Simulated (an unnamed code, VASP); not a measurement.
**Rh in VASP and in the unnamed code**

Contents of POSCAR:

```
Rh
1.0
    0.0000000000      1.9300732500      1.9015500000
    1.9015500000      0.0000000000      1.9015500000
    1.9015500000      1.9300732500      0.0000000000
Rh
1
Direct
    0.0000000000      0.0000000000      0.0000000000
```

File INCAR.step1:

```
  ALGO = Normal
  EDIFF = 1E-4
  ENCUT = 520
  GGA = PE
  ISMEAR = 0
  LASPH = T
  LCHARG = F
  LREAL = F
  LWAVE = T
  NBANDS = 14
  NELM = 80
  PREC = Accurate
  SIGMA = 0.15
```

Contents of INCAR.step2:

```
  ALGO = Normal
  EDIFF = 1E-6
  ENCUT = 520
  ISIF = 2
  ISMEAR = 0
  ISTART = 1
  LASPH = T
  LCHARG = T
  LELF = T
  LMIXTAU = T
  LREAL = F
  LVHAR = T
  LWAVE = F
  METAGGA = R2SCAN
  NBANDS = 14
  NELM = 80
  PREC = Accurate
  SIGMA = 0.15
```

Contents of KPOINTS:

```
k-points
0
Gamma
  22 22 22
```

Input for the unnamed code:

```yaml
crystal:
  lattice:
    - [0.0, 1.93007325, 1.90155]
    - [1.90155, 0.0, 1.90155]
    - [1.90155, 1.93007325, 0.0]
  atoms:
    - { symbol: Rh, position: [0.0, 0.0, 0.0] }
basis:
  ecutwfc: 500
kpoints:
  mp_grid: { grid: [22, 22, 22] }
hamiltonian:
  xc: r2scan
scf:
  occupations: { method: gaussian, width: 0.15 }
output:
  forces: true
  stress: true
  eigenvalues: true
```

Change from the starting cell: strain +0.0150 x Voigt [0, 1, 0, 0, 0, 0], atoms carried along.

Alike in both runs: task single point; functional r2SCAN; k mesh 22 × 22 × 22; occupations gaussian, width 0.15 eV; no spin polarisation.

```csv
,VASP,unnamed code
version,VASP 6.6.1,unnamed code
potentials or method,"VASP PAW PBE potentials, release 64 (Rh_pv)","scalar-relativistic, plane waves, PAW"
plane-wave cutoff (eV),520,500
valence electrons in the cell,15,17
```

|  | VASP | unnamed code | unnamed code less VASP |
| --- | --- | --- | --- |
| gap on the k mesh at the Fermi level (eV) | none | none | - |
| pressure (GPa) | -3.3 | -4.6 | -1.28 |
| traceless stress, the component that is largest in VASP (GPa) | -2.35 | -2.34 | +0.013 |

VASP's potentials were made for PBE, not for r2SCAN. A gap of «none» marks a metal or a gap that the smearing closes. With one functional, cell and mesh, what is left measures potentials, basis and numerics. VASP's potentials hold 15 valence electrons a cell and the unnamed code's 17, so a difference there can come from the potentials and not from the codes.

How long it took:

|  | VASP | unnamed code |
| --- | --- | --- |
| wall time | not given | 19 s |
| run on | 1 core | 1 thread |
| processor | Intel Xeon 6975P-C (Granite Rapids) | Arm Neoverse V1 |
| launch command | `mpirun -np 1 vasp_std > vasp.out` | `dft run input.yaml --threads 1 --pin off --max-ram 2560MiB --backend cpu --events-out ev --progress --plain --runs-dir out` |

Each run was timed once on a shared host, so it is rough. A run may also have computed things that aren't shown. The unnamed code was a development build. These times show the scale of the cost.
